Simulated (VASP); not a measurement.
# SiGe (Cmc2_1) in VASP: single point with r2SCAN

Aim: the single point of SiGe with r2SCAN.

Everything below comes from runs of VASP 6.6.1. Logs are shortened: lines on timing, memory, paths and dates and some standing lists are left out, and cuts for length are marked.

**1. The cell of the first run**

Symmetry: Cmc2_1, No. 36, orthorhombic system. Conventional cell: a = 4.004 Å, b = 6.766 Å, c = 6.448 Å, α = 90.00°, β = 90.00°, γ = 90.00°. Ge (site symmetry m) has 4 Si at 2.41 to 2.43 Å within 3.2 Å. Within 3.2 Å of Si (site symmetry m) lie 4 Ge at 2.41 to 2.43 Å.

**2. Single point, r2SCAN (uniaxial x strain +2.5%)**

The input, POSCAR:

```
SiGe
1.0
    4.0040982382      0.0000000000      0.0000000000
   -2.0020491191      3.3830739449      0.0000000000
    0.0000000000      0.0000000000      6.4478110317
Ge Si
2 2
Direct
    0.3320198813      0.6640397626     -0.0003110495
    0.6679801187      0.3359602374      0.4996889505
    0.3324064393      0.6648128785      0.3753110495
    0.6675935607      0.3351871215      0.8753110495
```

The input, INCAR.step1:

```
PREC = Accurate
ENCUT = 520
ISMEAR = 0
SIGMA = 0.01
LREAL = F
LASPH = T
NELM = 100
NBANDS = 26
GGA = PE
ALGO = Normal
EDIFF = 1E-4
LWAVE = T
LCHARG = F
```

The input, INCAR.step2:

```
PREC = Accurate
ENCUT = 520
EDIFF = 1E-7
ISMEAR = 0
SIGMA = 0.01
LREAL = F
LASPH = T
NELM = 100
ALGO = Normal
ISIF = 2
LWAVE = F
LCHARG = F
METAGGA = R2SCAN
LMIXTAU = T
NBANDS = 26
ISTART = 1
```

The input, KPOINTS:

```
Automatic mesh
0
Gamma
  12 12 4
```

Potentials or basis: VASP PAW PBE potentials, release 64 (Ge_d, Si).

Launch:

```console
> cat potpaw_PBE.64/Ge_d/POTCAR potpaw_PBE.64/Si/POTCAR > POTCAR
> cp INCAR.step1 INCAR
> mpirun -np 1 vasp_std > vasp.out
> cp INCAR.step2 INCAR
> mpirun -np 1 vasp_std > vasp.out
```

OUTCAR:

```text
PREC = Accurate
   ENCUT = 520
   EDIFF = 1E-7
   ISMEAR = 0
   LREAL = F
   LASPH = T
   NELM = 100
   ISIF = 2
   METAGGA = R2SCAN
   ISTART = 1

 ion  position               nearest neighbor table
   1  0.332  0.664  1.000-   4 2.41   3 2.42   4 2.43   4 2.43
   2  0.668  0.336  0.500-   3 2.41   4 2.42   3 2.43   3 2.43
   3  0.332  0.665  0.375-   2 2.41   1 2.42   2 2.43   2 2.43
   4  0.668  0.335  0.875-   1 2.41   2 2.42   1 2.43   1 2.43

  Warning from LATTYP: Monoclinic adjustment (A1->A3, A2->A1, A3->A2)!
  LATTYP: Found a base centered orthorhombic cell.
 ALAT       =     4.0040982382
 B/A-ratio  =     1.6898056659
 C/A-ratio  =     1.6103029067

  Lattice vectors:

 A1 = (   2.0020491191,  -3.3830739449,   0.0000000000)
 A2 = (   2.0020491191,   3.3830739449,   0.0000000000)
 A3 = (   0.0000000000,   0.0000000000,   6.4478110317)

Analysis of symmetry for initial positions (statically):
=====================================================================
 Subroutine PRICEL returns:
 Original cell was already a primitive cell.

 Routine SETGRP: Setting up the symmetry group for a
 base centered orthorhombic supercell.

 Subroutine GETGRP returns: Found  4 space group operations
 (whereof  2 operations were pure point group operations)
 out of a pool of  8 trial point group operations.

The static configuration has the point symmetry C_1h.
 The point group associated with its full space group is C_2v.

Analysis of symmetry for dynamics (positions and initial velocities):
=====================================================================
 Subroutine PRICEL returns:
 Original cell was already a primitive cell.

 Routine SETGRP: Setting up the symmetry group for a
 base centered orthorhombic supercell.

 Subroutine GETGRP returns: Found  4 space group operations
 (whereof  2 operations were pure point group operations)
 out of a pool of  8 trial point group operations.

The dynamic configuration has the point symmetry C_1h.
 The point group associated with its full space group is C_2v.

 Subroutine INISYM returns: Found  4 space group operations
 (whereof  2 operations are pure point group operations),
 and found     1 'primitive' translations

----------------------------------------------------------------------------------------

                                     Primitive cell

  volume of cell :      87.3431

  direct lattice vectors                    reciprocal lattice vectors
     4.004098238  0.000000000  0.000000000     0.249744122  0.147794582  0.000000000
    -2.002049119  3.383073945  0.000000000     0.000000000  0.295589164  0.000000000
     0.000000000  0.000000000  6.447811032     0.000000000  0.000000000  0.155091394

  length of vectors
     4.004098238  3.931080003  6.447811032     0.290198837  0.295589164  0.155091394

  position of ions in fractional coordinates (direct lattice)
     0.332019881  0.664039763  0.999688951
     0.667980119  0.335960237  0.499688951
     0.332406439  0.664812879  0.375311049
     0.667593561  0.335187121  0.875311049

  ion indices of the primitive-cell ions
   primitive index   ion index
                 1           1
                 2           2
                 3           3
                 4           4

----------------------------------------------------------------------------------------

 KPOINTS: Automatic mesh

Automatic generation of k-mesh.
 Grid dimensions read from file:
 generate k-points for:   12   12    4

 Generating k-lattice:

  Cartesian coordinates                     Fractional coordinates (reciprocal lattice)
     0.020812010  0.012316215  0.000000000     0.083333333  0.000000000  0.000000000
     0.000000000  0.024632430  0.000000000     0.000000000  0.083333333  0.000000000
     0.000000000  0.000000000  0.038772848     0.000000000  0.000000000  0.250000000

  Length of vectors
     0.024183236  0.024632430  0.038772848

  Shift w.r.t. Gamma in fractional coordinates (k-lattice)
     0.000000000  0.000000000  0.000000000

 Subroutine IBZKPT returns following result:
 ===========================================

 Found    129 irreducible k-points:

 Following reciprocal coordinates:
            Coordinates               Weight
  0.000000  0.000000  0.000000      1.000000
  0.083333  0.000000  0.000000      4.000000
  0.166667  0.000000  0.000000      4.000000
  0.250000  0.000000  0.000000      4.000000
  0.333333  0.000000  0.000000      4.000000
  0.416667  0.000000  0.000000      4.000000
[... 16 lines left out ...]
  0.333333  0.166667  0.000000      4.000000
  0.416667  0.166667  0.000000      4.000000
 [... further k-points ...]
   k-points           NKPTS =    129   k-points in BZ     NKDIM =    129   number of bands    NBANDS=     26
   number of dos      NEDOS =    301   number of ions     NIONS =      4
   total plane-waves  NPLWV =  43200
   dimension x,y,z NGX =    30 NGY =   30 NGZ =   48
   dimension x,y,z NGXF=    60 NGYF=   60 NGZF=   96
   ions per type =               2   2
   NGX,Y,Z   is equivalent  to a cutoff of  12.46, 12.69, 12.38 a.u.
   NGXF,Y,Z  is equivalent  to a cutoff of  24.91, 25.37, 24.75 a.u.
 SYSTEM =  unknown system
   PREC   = accura    normal or accurate (medium, high low for compatibility)
   ISTART =      1    job   : 0-new  1-cont  2-samecut
   ICHARG =      0    charge: 1-file 2-atom 10-const
   ISPIN  =      1    spin polarized calculation?
   LNONCOLLINEAR =      F non collinear calculations
   LSORBIT =      F    spin-orbit coupling
   LASPH  =      T    aspherical Exc in radial PAW
   ENCUT  =  520.0 eV  38.22 Ry    6.18 a.u.   7.44  7.31 11.99*2*pi/ulx,y,z
   NELM   =    100;   NELMIN=  2; NELMDL=  0     # of ELM steps
   EDIFF  = 0.1E-06   stopping-criterion for ELM
   LREAL  =      F    real-space projection
   EDIFFG = 0.1E-05   stopping-criterion for IOM
   NSW    =      0    number of steps for IOM
   IBRION =     -1    ionic relax: 0-MD 1-quasi-New 2-CG
   NFREE  =      0    steps in history (QN), initial steepest desc. (CG)
   ISIF   =      2    stress and relaxation
   ISYM   =      2    0-nonsym 1-usesym 2-fastsym
   POTIM  = 0.5000    time-step for ionic-motion
   TEBEG  =    0.0;   TEEND  =   0.0 temperature during run
   PSTRESS=    0.0 pullay stress
   NELECT =      36.0000    total number of electrons
   NUPDOWN=      -1.0000    fix difference up-down
   EMIN   =  10.00;   EMAX   =-10.00  energy-range for DOS
   EFERMI =   0.00;   METHOD = LEGACY
   ISMEAR =     0;   SIGMA  =   0.01  broadening in eV -4-tet -1-fermi 0-gaus
   EFERMI_NEDOS =   21; number of points for ismear=-14 and -15
   IALGO  =     38    algorithm
   IMIX   =      4    mixing-type and parameters
     AMIX     =   0.40;   BMIX     =  1.00
     AMIX_MAG =   1.60;   BMIX_MAG =  1.00
  volume/ion in A,a.u.               =      21.84       147.36
  Fermi-wavevector in a.u.,A,eV,Ry     =   1.218333  2.302316 20.195622  1.484336
  Thomas-Fermi vector in A             =   2.353623
   LORBIT       =      0    0 simple, 1 ext, 2 COOP (PROOUT), +10 PAW based schemes
   METAGGA = R2SCAN    functional components
   LHFCALC =     F    Hartree Fock is set to
   AEXX    =    0.0000 exact exchange contribution
   IVDW    =     0    specifies the selected vdW correction
   LEPSILON=     F    determine dielectric tensor
   LRPA    =     F    only Hartree local field effects (RPA)
 non-spin polarized calculation
 Gauss-broadening in eV      SIGMA  =   0.01
  energy-cutoff  :      520.00
  volume of cell :       87.34
 maximum number of plane-waves:      2380
 NGX is ok and might be reduce to    30
   NGX = 15   NGY = 15   NGZ = 23

 number of electron      35.9999988 magnetization

 Free energy of the ion-electron system (eV)
  ---------------------------------------------------
  ext. energy  EPLUGINS =         0.00000000
  ---------------------------------------------------
  free energy    TOTEN  =       -45.14588917 eV

  energy without entropy =      -45.14588917  energy(sigma->0) =      -45.14588917

 E-fermi :   5.3871     XC(G=0): -10.2584

 val. band max:        5.2931613625   @ k =   0.0000   0.0000   0.0000
 cond. band min:       5.6416995617   @ k =   0.0000   0.5000   0.0000
 fundamental gap:      0.3485381992
 Fermi energy:         5.3870768384

 k-point     1 :       0.0000    0.0000    0.0000
  band No.  band energies     occupation
      1     -19.9824      2.00000
      2     -19.9820      2.00000
      3     -19.9794      2.00000
      4     -19.9784      2.00000
      5     -19.9763      2.00000
      6     -19.9758      2.00000
[... 18 lines left out ...]
     25       9.8558      0.00000
     26      11.9916      0.00000

 k-point     2 :       0.0833    0.0000    0.0000
  band No.  band energies     occupation
      1     -19.9825      2.00000
      2     -19.9817      2.00000
      3     -19.9794      2.00000
      4     -19.9782      2.00000
      5     -19.9760      2.00000
      6     -19.9755      2.00000
[... 18 lines left out ...]
     25      10.1316      0.00000
     26      11.5164      0.00000

 k-point     3 :       0.1667    0.0000    0.0000
  band No.  band energies     occupation
      1     -19.9830      2.00000
      2     -19.9808      2.00000
      3     -19.9794      2.00000
      4     -19.9773      2.00000
      5     -19.9751      2.00000
      6     -19.9743      2.00000
[... 18 lines left out ...]
     25      10.7677      0.00000
     26      11.0010      0.00000

 k-point     4 :       0.2500    0.0000    0.0000
  band No.  band energies     occupation
      1     -19.9840      2.00000
      2     -19.9801      2.00000
      3     -19.9792      2.00000
      4     -19.9761      2.00000
      5     -19.9737      2.00000
      6     -19.9728      2.00000
[... 18 lines left out ...]
     25      11.8350      0.00000
     26      12.2272      0.00000
[... 496 lines left out ...]
      1     -19.9837      2.00000
      2     -19.9808      2.00000
      3     -19.9771      2.00000
      4     -19.9755      2.00000
      5     -19.9720      2.00000
      6     -19.9713      2.00000
[... 18 lines left out ...]
     25      11.2044      0.00000
     26      12.7478      0.00000

 k-point    23 :       0.3333    0.1667    0.0000
  band No.  band energies     occupation
      1     -19.9842      2.00000
      2     -19.9806      2.00000
      3     -19.9766      2.00000
      4     -19.9746      2.00000
      5     -19.9714      2.00000
      6     -19.9708      2.00000
[... 18 lines left out ...]
     25      11.8556      0.00000
     26      12.7423      0.00000

 k-point    24 :       0.4167    0.1667    0.0000
  band No.  band energies     occupation
      1     -19.9843      2.00000
      2     -19.9805      2.00000
      3     -19.9764      2.00000
      4     -19.9742      2.00000
      5     -19.9711      2.00000
      6     -19.9707      2.00000
[... 18 lines left out ...]
     25      12.6074      0.00000
     26      13.0146      0.00000

 [... further k-points ...]
[... 5 lines left out ...]
  --------------------------------------------------------------------------------------
  -------------------------------------------------------------------------------------
  Total       -2.3501138     -0.6340554     -0.2548147      0.0000000      0.0000000      0.0000000
  in kB      -43.1092993    -11.6307921     -4.6741926      0.0000000      0.0000000      0.0000000
  external PRESSURE =     -19.8047613 kB  Pullay stress =       0.0000000 kB

 VOLUME and BASIS-vectors are now :
 -----------------------------------------------------------------------------
  energy-cutoff  :      520.00
  volume of cell :       87.34
      direct lattice vectors                 reciprocal lattice vectors
     4.004098238  0.000000000  0.000000000     0.249744122  0.147794582  0.000000000
    -2.002049119  3.383073945  0.000000000     0.000000000  0.295589164  0.000000000
     0.000000000  0.000000000  6.447811032     0.000000000  0.000000000  0.155091394

 POSITION                                       TOTAL-FORCE (eV/Angst)
 -----------------------------------------------------------------------------------
      0.00000      2.24650      6.44581         0.000000     -0.003886      0.003344
      2.00205      1.13658      3.22190        -0.000000      0.003886      0.003344
      0.00000      2.24911      2.41993         0.000000     -0.000062     -0.003344
      2.00205      1.13396      5.64384        -0.000000      0.000062     -0.003344
 -----------------------------------------------------------------------------------
    total drift:                               -0.000000     -0.000001      0.012203

  FREE ENERGIE OF THE ION-ELECTRON SYSTEM (eV)
  ---------------------------------------------------
  free  energy   TOTEN  =       -45.1458891664 eV

  energy  without entropy=      -45.1458891664  energy(sigma->0) =      -45.14588917
```

Run time: 23 min. Hardware: 1 thread of Intel Xeon 8259CL, shared host; peak memory 0.38 GiB.

Results:

```yaml
Free_energy: -45.1459 eV
Pressure: -2.0 GPa
Largest_force: 0.005 eV/Å
Band_gap_on_the_k_mesh: 0.35 eV (least direct gap 0.44 eV)
```

Forces in eV/Å, atoms in the order of the input:
```
Ge   0.000 -0.004  0.003
Ge   0.000  0.004  0.003
Si   0.000  0.000 -0.003
Si   0.000  0.000 -0.003
```

Caveat: the cell differs from its parent crystal (uniaxial x strain +2.5%); the PAW data sets were made with another functional, which shifts forces and pressure a little. A k mesh can miss the band edges.
